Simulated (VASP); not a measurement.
Here is a VASP 6.6.1 calculation.

The input INCAR:

```
SYSTEM = Ti
PREC = Accurate
ENCUT = 520
EDIFF = 1E-6
ISMEAR = 0
SIGMA = 0.15
LREAL = .False.
LASPH = .True.
NELM = 150
ALGO = Normal
ISIF = 2
LWAVE = .False.
LCHARG = .True.
ISPIN = 2
MAGMOM = 0.9
LORBIT = 11
NUPDOWN = 0.9
LMAXMIX = 4
GGA = PE
LELF = .True.
LVHAR = .True.
NBANDS = 16
```

The input KPOINTS:

```
Automatic mesh
0
Gamma
  22 22 22
  0 0 0
```

POSCAR

```
Ti
1.0
   -1.6751874744      1.6751874744      1.6751874744
    1.6751874744     -1.6751874744      1.6751874744
    1.6751874744      1.6751874744     -1.6751874744
Ti
1
Direct
    0.0000000000      0.0000000000      0.0000000000
```

Potentials or basis: VASP PAW PBE potentials, release 64 (Ti_sv).

The run is started by

```bash
$ cat potpaw_PBE.64/Ti_sv/POTCAR > POTCAR
$ mpirun -np 1 vasp_std > vasp.out
```

(1) Estimate the pressure.

Answers

(1) -6.5 GPa.

Caveat: the cell stands under tension; the total moment is fixed, so each spin has its own Fermi level and the state may be an excited one.

Timing: the PBE single point behind this took 94 s of wall time on one MPI rank of AMD EPYC 9R45 (Zen 5). The host was shared, so the time is rough.
